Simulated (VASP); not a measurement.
# InAs (F-43m) in VASP: notebook

The runs below take InAs through single point, relaxation of cell and atoms, with LDA.

All numbers are computed with VASP 6.6.1; they aren't measurements. Logs are shortened: lines on timing, memory, paths and dates and some standing lists are left out, and cuts for length are marked.

### Step 1. The cell of the first run

It takes space group F-43m (No. 216, cubic). The conventional cell has a = 6.026 Å, b = 6.026 Å, c = 6.026 Å, α = 90.00°, β = 90.00°, γ = 90.00°. Within 3.4 Å of In (site symmetry -43m) lie 4 As at 2.61 Å. As (site symmetry -43m) has 4 In at 2.61 Å within 3.4 Å.

### Step 2. Single point, LDA

Input file INCAR:

```
PREC = Accurate
ENCUT = 500
EDIFF = 1E-6
ISMEAR = 0
SIGMA = 0.1
LREAL = F
LASPH = T
NELM = 120
ALGO = Normal
ISIF = 2
LWAVE = F
LCHARG = T
LELF = T
LVHAR = T
NBANDS = 16
GGA_COMPAT = F
```

Input file KPOINTS:

```
regular mesh
0
Gamma
  12 12 12
```

Input file POSCAR:

```
InAs
1.0
    0.0000000000      3.0129536338      3.0129536338
    3.0129536338      0.0000000000      3.0129536338
    3.0129536338      3.0129536338      0.0000000000
In As
1 1
Direct
    0.0000000000      0.0000000000      0.0000000000
    0.2500000000      0.2500000000      0.2500000000
```

Potentials or basis: VASP PAW LDA potentials, release 64 (In_d, As).

Launch:

```sh
> cat potpaw_LDA.64/In_d/POTCAR potpaw_LDA.64/As/POTCAR > POTCAR
> mpirun -np 1 vasp_std > vasp.out
```

OUTCAR:

```text
PREC = Accurate
   ENCUT = 500
   EDIFF = 1E-6
   ISMEAR = 0
   LREAL = F
   LASPH = T
   NELM = 120
   ISIF = 2

 ion  position               nearest neighbor table
   1  0.000  0.000  0.000-   2 2.61   2 2.61   2 2.61   2 2.61
   2  0.250  0.250  0.250-   1 2.61   1 2.61   1 2.61   1 2.61

  LATTYP: Found a face centered cubic cell.
 ALAT       =     6.0259072676

  Lattice vectors:

 A1 = (   0.0000000000,   3.0129536338,   3.0129536338)
 A2 = (   3.0129536338,   0.0000000000,   3.0129536338)
 A3 = (   3.0129536338,   3.0129536338,   0.0000000000)

Analysis of symmetry for initial positions (statically):
=====================================================================
 Subroutine PRICEL returns:
 Original cell was already a primitive cell.

 Routine SETGRP: Setting up the symmetry group for a
 face centered cubic supercell.

 Subroutine GETGRP returns: Found 24 space group operations
 (whereof 24 operations were pure point group operations)
 out of a pool of 48 trial point group operations.

The static configuration has the point symmetry T_d .

Analysis of symmetry for dynamics (positions and initial velocities):
=====================================================================
 Subroutine PRICEL returns:
 Original cell was already a primitive cell.

 Routine SETGRP: Setting up the symmetry group for a
 face centered cubic supercell.

 Subroutine GETGRP returns: Found 24 space group operations
 (whereof 24 operations were pure point group operations)
 out of a pool of 48 trial point group operations.

The dynamic configuration has the point symmetry T_d .

 Subroutine INISYM returns: Found 24 space group operations
 (whereof 24 operations are pure point group operations),
 and found     1 'primitive' translations

----------------------------------------------------------------------------------------

                                     Primitive cell

  volume of cell :      54.7025

  direct lattice vectors                    reciprocal lattice vectors
     0.000000000  3.012953634  3.012953634    -0.165950114  0.165950114  0.165950114
     3.012953634  0.000000000  3.012953634     0.165950114 -0.165950114  0.165950114
     3.012953634  3.012953634  0.000000000     0.165950114  0.165950114 -0.165950114

  length of vectors
     4.260959892  4.260959892  4.260959892     0.287434030  0.287434030  0.287434030

  position of ions in fractional coordinates (direct lattice)
     0.000000000  0.000000000  0.000000000
     0.250000000  0.250000000  0.250000000

  ion indices of the primitive-cell ions
   primitive index   ion index
                 1           1
                 2           2

----------------------------------------------------------------------------------------

 KPOINTS: regular mesh

Automatic generation of k-mesh.
 Grid dimensions read from file:
 generate k-points for:   12   12   12

 Generating k-lattice:

  Cartesian coordinates                     Fractional coordinates (reciprocal lattice)
    -0.013829176  0.013829176  0.013829176     0.083333333  0.000000000  0.000000000
     0.013829176 -0.013829176  0.013829176     0.000000000  0.083333333  0.000000000
     0.013829176  0.013829176 -0.013829176     0.000000000  0.000000000  0.083333333

  Length of vectors
     0.023952836  0.023952836  0.023952836

  Shift w.r.t. Gamma in fractional coordinates (k-lattice)
     0.000000000  0.000000000  0.000000000

 Subroutine IBZKPT returns following result:
 ===========================================

 Found     72 irreducible k-points:

 Following reciprocal coordinates:
            Coordinates               Weight
  0.000000  0.000000  0.000000      1.000000
  0.083333  0.000000  0.000000      8.000000
  0.166667  0.000000  0.000000      8.000000
  0.250000  0.000000  0.000000      8.000000
  0.333333  0.000000  0.000000      8.000000
  0.416667  0.000000  0.000000      8.000000
[... 16 lines left out ...]
  0.500000  0.166667  0.000000     24.000000
 -0.416667  0.166667  0.000000     24.000000
 [... further k-points ...]
   k-points           NKPTS =     72   k-points in BZ     NKDIM =     72   number of bands    NBANDS=     16
   number of dos      NEDOS =    301   number of ions     NIONS =      2
   total plane-waves  NPLWV =  32768
   dimension x,y,z NGX =    32 NGY =   32 NGZ =   32
   dimension x,y,z NGXF=    64 NGYF=   64 NGZF=   64
   ions per type =               1   1
   NGX,Y,Z   is equivalent  to a cutoff of  12.49, 12.49, 12.49 a.u.
   NGXF,Y,Z  is equivalent  to a cutoff of  24.97, 24.97, 24.97 a.u.
 SYSTEM =  unknown system
   PREC   = accura    normal or accurate (medium, high low for compatibility)
   ISTART =      0    job   : 0-new  1-cont  2-samecut
   ICHARG =      2    charge: 1-file 2-atom 10-const
   ISPIN  =      1    spin polarized calculation?
   LNONCOLLINEAR =      F non collinear calculations
   LSORBIT =      F    spin-orbit coupling
   LASPH  =      T    aspherical Exc in radial PAW
   ENCUT  =  500.0 eV  36.75 Ry    6.06 a.u.   7.77  7.77  7.77*2*pi/ulx,y,z
   NELM   =    120;   NELMIN=  2; NELMDL= -5     # of ELM steps
   EDIFF  = 0.1E-05   stopping-criterion for ELM
   LREAL  =      F    real-space projection
   EDIFFG = 0.1E-04   stopping-criterion for IOM
   NSW    =      0    number of steps for IOM
   IBRION =     -1    ionic relax: 0-MD 1-quasi-New 2-CG
   NFREE  =      0    steps in history (QN), initial steepest desc. (CG)
   ISIF   =      2    stress and relaxation
   ISYM   =      2    0-nonsym 1-usesym 2-fastsym
   POTIM  = 0.5000    time-step for ionic-motion
   TEBEG  =    0.0;   TEEND  =   0.0 temperature during run
   PSTRESS=    0.0 pullay stress
   NELECT =      18.0000    total number of electrons
   NUPDOWN=      -1.0000    fix difference up-down
   EMIN   =  10.00;   EMAX   =-10.00  energy-range for DOS
   EFERMI =   0.00;   METHOD = LEGACY
   ISMEAR =     0;   SIGMA  =   0.10  broadening in eV -4-tet -1-fermi 0-gaus
   EFERMI_NEDOS =   21; number of points for ismear=-14 and -15
   IALGO  =     38    algorithm
   IMIX   =      4    mixing-type and parameters
     AMIX     =   0.40;   BMIX     =  1.00
     AMIX_MAG =   1.60;   BMIX_MAG =  1.00
  volume/ion in A,a.u.               =      27.35       184.58
  Fermi-wavevector in a.u.,A,eV,Ry     =   1.130221  2.135807 17.380063  1.277399
  Thomas-Fermi vector in A             =   2.266916
   LORBIT       =      0    0 simple, 1 ext, 2 COOP (PROOUT), +10 PAW based schemes
   GGA     = CA    functional components
   LHFCALC =     F    Hartree Fock is set to
   AEXX    =    0.0000 exact exchange contribution
   IVDW    =     0    specifies the selected vdW correction
   LEPSILON=     F    determine dielectric tensor
   LRPA    =     F    only Hartree local field effects (RPA)
 non-spin polarized calculation
 Gauss-broadening in eV      SIGMA  =   0.10
  energy-cutoff  :      500.00
  volume of cell :       54.70
 maximum number of plane-waves:      1411
   NGX = 15   NGY = 15   NGZ = 15

 number of electron      17.9999992 magnetization

 Free energy of the ion-electron system (eV)
  ---------------------------------------------------
  ext. energy  EPLUGINS =         0.00000000
  ---------------------------------------------------
  free energy    TOTEN  =        -9.02983925 eV

  energy without entropy =       -9.02969014  energy(sigma->0) =       -9.02976470

 E-fermi :   4.5028     XC(G=0):  -9.4573

 val. band max:        4.4452403581   @ k =   0.0000   0.0000   0.0000
 cond. band min:       5.1885794574   @ k =   0.0833   0.0000   0.0000
 fundamental gap:      0.7433390993
 Fermi energy:         4.5027952862

 k-point     1 :       0.0000    0.0000    0.0000
  band No.  band energies     occupation
      1      -9.9334      2.00000
      2      -9.9334      2.00000
      3      -9.9334      2.00000
      4      -9.8003      2.00000
      5      -9.8003      2.00000
      6      -7.5375      2.00000
[... 8 lines left out ...]
     15      14.1908      0.00000
     16      14.1908      0.00000

 k-point     2 :       0.0833    0.0000    0.0000
  band No.  band energies     occupation
      1      -9.9436      2.00000
      2      -9.9305      2.00000
      3      -9.9305      2.00000
      4      -9.8004      2.00000
      5      -9.8004      2.00000
      6      -7.4629      2.00000
[... 8 lines left out ...]
     15      13.5499      0.00000
     16      13.5499      0.00000

 k-point     3 :       0.1667    0.0000    0.0000
  band No.  band energies     occupation
      1      -9.9704      2.00000
      2      -9.9230      2.00000
      3      -9.9230      2.00000
      4      -9.8004      2.00000
      5      -9.8004      2.00000
      6      -7.2474      2.00000
[... 8 lines left out ...]
     15      13.0295      0.00000
     16      13.0295      0.00000

 k-point     4 :       0.2500    0.0000    0.0000
  band No.  band energies     occupation
      1     -10.0048      2.00000
      2      -9.9139      2.00000
      3      -9.9139      2.00000
      4      -9.7991      2.00000
      5      -9.7991      2.00000
      6      -6.9173      2.00000
[... 8 lines left out ...]
     15      12.9904      0.00000
     16      12.9904      0.00000

 k-point     5 :       0.3333    0.0000    0.0000
  band No.  band energies     occupation
      1     -10.0370      2.00000
      2      -9.9062      2.00000
      3      -9.9062      2.00000
      4      -9.7964      2.00000
      5      -9.7964      2.00000
      6      -6.5253      2.00000
[... 8 lines left out ...]
     15      13.5079      0.00000
     16      13.5079      0.00000

 k-point     6 :       0.4167    0.0000    0.0000
  band No.  band energies     occupation
      1     -10.0594      2.00000
      2      -9.9016      2.00000
      3      -9.9016      2.00000
      4      -9.7933      2.00000
      5      -9.7933      2.00000
      6      -6.1734      2.00000
[... 8 lines left out ...]
     15      14.4348      0.00000
     16      14.4348      0.00000

 k-point     7 :       0.5000    0.0000    0.0000
  band No.  band energies     occupation
      1     -10.0673      2.00000
      2      -9.9001      2.00000
      3      -9.9001      2.00000
      4      -9.7919      2.00000
      5      -9.7919      2.00000
      6      -6.0229      2.00000
[... 8 lines left out ...]
     15      15.1826      0.00000
     16      15.1826      0.00000

 k-point     8 :       0.0833    0.0833    0.0000
  band No.  band energies     occupation
      1      -9.9500      2.00000
      2      -9.9278      2.00000
      3      -9.9278      2.00000
      4      -9.8024      2.00000
      5      -9.7987      2.00000
      6      -7.4381      2.00000
[... 8 lines left out ...]
     15      12.8326      0.00000
     16      14.2654      0.00000

 k-point     9 :       0.1667    0.0833    0.0000
  band No.  band energies     occupation
      1      -9.9720      2.00000
      2      -9.9217      2.00000
      3      -9.9204      2.00000
      4      -9.8045      2.00000
      5      -9.7972      2.00000
      6      -7.2699      2.00000
[... 8 lines left out ...]
     15      13.1571      0.00000
     16      13.8563      0.00000
[... 172 lines left out ...]
 k-point    19 :       0.1667    0.1667    0.0000
  band No.  band energies     occupation
      1      -9.9919      2.00000
      2      -9.9126      2.00000
      3      -9.9126      2.00000
      4      -9.8090      2.00000
      5      -9.7943      2.00000
      6      -7.1523      2.00000
[... 8 lines left out ...]
     15      13.7533      0.00000
     16      14.4870      0.00000

 k-point    20 :       0.2500    0.1667    0.0000
  band No.  band energies     occupation
      1     -10.0182      2.00000
      2      -9.9039      2.00000
      3      -9.9025      2.00000
      4      -9.8126      2.00000
      5      -9.7917      2.00000
      6      -6.9074      2.00000
[... 8 lines left out ...]
     15      14.4014      0.00000
     16      14.4411      0.00000

 k-point    21 :       0.3333    0.1667    0.0000
  band No.  band energies     occupation
      1     -10.0443      2.00000
      2      -9.8977      2.00000
      3      -9.8934      2.00000
      4      -9.8133      2.00000
      5      -9.7894      2.00000
      6      -6.5673      2.00000
[... 8 lines left out ...]
     15      14.4117      0.00000
     16      14.5984      0.00000

 k-point    22 :       0.4167    0.1667    0.0000
  band No.  band energies     occupation
      1     -10.0650      2.00000
      2      -9.8942      2.00000
      3      -9.8876      2.00000
      4      -9.8105      2.00000
      5      -9.7882      2.00000
      6      -6.1966      2.00000
[... 8 lines left out ...]
     15      14.4828      0.00000
     16      15.2365      0.00000

 k-point    23 :       0.5000    0.1667    0.0000
  band No.  band energies     occupation
      1     -10.0765      2.00000
      2      -9.8931      2.00000
      3      -9.8857      2.00000
      4      -9.8052      2.00000
      5      -9.7896      2.00000
      6      -5.9146      2.00000
[... 8 lines left out ...]
     15      14.7782      0.00000
     16      15.3035      0.00000

 k-point    24 :      -0.4167    0.1667    0.0000
  band No.  band energies     occupation
      1     -10.0763      2.00000
      2      -9.8936      2.00000
      3      -9.8872      2.00000
      4      -9.7999      2.00000
      5      -9.7940      2.00000
      6      -5.8700      2.00000
[... 8 lines left out ...]
     15      14.1245      0.00000
     16      14.4990      0.00000

 [... further k-points ...]
[... 5 lines left out ...]
  --------------------------------------------------------------------------------------
  -------------------------------------------------------------------------------------
  Total        0.0505324      0.0505324      0.0505324     -0.0000000      0.0000000      0.0000000
  in kB        1.4800401      1.4800401      1.4800401     -0.0000000      0.0000000      0.0000000
  external PRESSURE =       1.4800401 kB  Pullay stress =       0.0000000 kB

 VOLUME and BASIS-vectors are now :
 -----------------------------------------------------------------------------
  energy-cutoff  :      500.00
  volume of cell :       54.70
      direct lattice vectors                 reciprocal lattice vectors
     0.000000000  3.012953634  3.012953634    -0.165950114  0.165950114  0.165950114
     3.012953634  0.000000000  3.012953634     0.165950114 -0.165950114  0.165950114
     3.012953634  3.012953634  0.000000000     0.165950114  0.165950114 -0.165950114

 POSITION                                       TOTAL-FORCE (eV/Angst)
 -----------------------------------------------------------------------------------
      0.00000      0.00000      0.00000         0.000000      0.000000      0.000000
      1.50648      1.50648      1.50648        -0.000000     -0.000000     -0.000000
 -----------------------------------------------------------------------------------
    total drift:                               -0.000000     -0.000000     -0.000000

  FREE ENERGIE OF THE ION-ELECTRON SYSTEM (eV)
  ---------------------------------------------------
  free  energy   TOTEN  =        -9.0298392533 eV

  energy  without entropy=       -9.0296901444  energy(sigma->0) =       -9.02976470
```

It took 36 s on 1 thread of Intel Xeon (Emerald Rapids), shared host; peak memory 0.19 GiB.

Results:

- Free energy: -9.0298 eV
- Pressure: 0.1 GPa
- Band gap on the k mesh: zero (filled and empty bands touch)

Caveat: semilocal functionals underestimate gaps, and a narrow one can read as zero; spin-orbit coupling is left out, which moves the levels of the heavy elements.

### Step 3. Relaxation of cell and atoms, LDA

This run uses another cell than the first one, of 28.37 Å³/atom.

Input file INCAR:

```
  ALGO = Normal
  EDIFF = 1E-7
  EDIFFG = -0.002
  ENCUT = 500
  GGA = CA
  GGA_COMPAT = False
  IBRION = 2
  ISIF = 3
  ISMEAR = 0
  LASPH = True
  LCHARG = False
  LREAL = False
  LWAVE = False
  NELM = 120
  NELMIN = 4
  NSW = 100
  PREC = Accurate
  SIGMA = 0.1
```

Input file KPOINTS:

```
k-points
0
Gamma
  12 12 12
```

Input file POSCAR:

```
InAs
1.0
    0.0000000000      3.0500000000      3.0500000000
    3.0500000000      0.0000000000      3.0500000000
    3.0500000000      3.0500000000      0.0000000000
In As
1 1
Direct
    0.0000000000      0.0000000000      0.0000000000
    0.2500000000      0.2500000000      0.2500000000
```

Potentials or basis: VASP PAW LDA potentials, release 64 (In_d, As).

Launch:

```sh
> cat potpaw_LDA.64/In_d/POTCAR potpaw_LDA.64/As/POTCAR > POTCAR
> mpirun -np 1 vasp_std > vasp.out
```

Run time: 65 s. Hardware: 1 thread of Intel Xeon (Emerald Rapids), shared host; peak memory 0.2 GiB.

It converged, with:

```
Free energy                           : -9.0303 eV
Relaxed volume                        : 27.42 Å³/atom
Relaxed cell                          : a = 4.265 Å, b = 4.265 Å, c = 4.265 Å, α = 60.00°, β = 60.00°, γ = 60.00°
Space group after relaxing (to 0.1 Å) : F-43m (No. 216)
Energy gained by relaxing             : 5.8 meV/atom
Ionic steps                           : 3
Pressure after relaxing               : 0.0 GPa
Band gap on the k mesh                : zero (filled and empty bands touch)
```

Step by step:
```tsv
step	energy change (eV)	largest force (eV/Å)	pressure (GPa)	volume (Å³)
1	0.0000	0.0000	-1.90	56.75
2	-0.0092	0.0000	0.93	54.03
3	-0.0116	0.0000	-0.01	54.85
```

Final structure:
```xyz
2
Lattice="0.0000 3.0156 3.0156 3.0156 0.0000 3.0156 3.0156 3.0156 0.0000" Properties=species:S:1:pos:R:3 pbc="T T T"
In    0.0000    0.0000    0.0000
As    1.5078    1.5078    1.5078
```

Levels at points of the mesh, in eV from the Fermi level:
| k point | band 7 | band 8 | band 9 | band 10 | band 11 | band 12 |
| --- | --- | --- | --- | --- | --- | --- |
| (0.00, 0.00, 0.00) | -0.41 | -0.06 | -0.06 | -0.06 | 3.77 | 3.77 |
| (0.50, 0.00, 0.00) | -5.93 | -1.07 | -1.07 | 0.77 | 4.55 | 4.55 |
| (0.50, 0.50, 0.00) | -6.01 | -2.43 | -2.43 | 1.35 | 1.90 | 8.99 |

Caveat: semilocal functionals underestimate gaps, and a narrow one can read as zero; spin-orbit coupling is left out, which moves the levels of the heavy elements.

The gap in the log of VASP goes by the Fermi energy; the results here count the filled bands.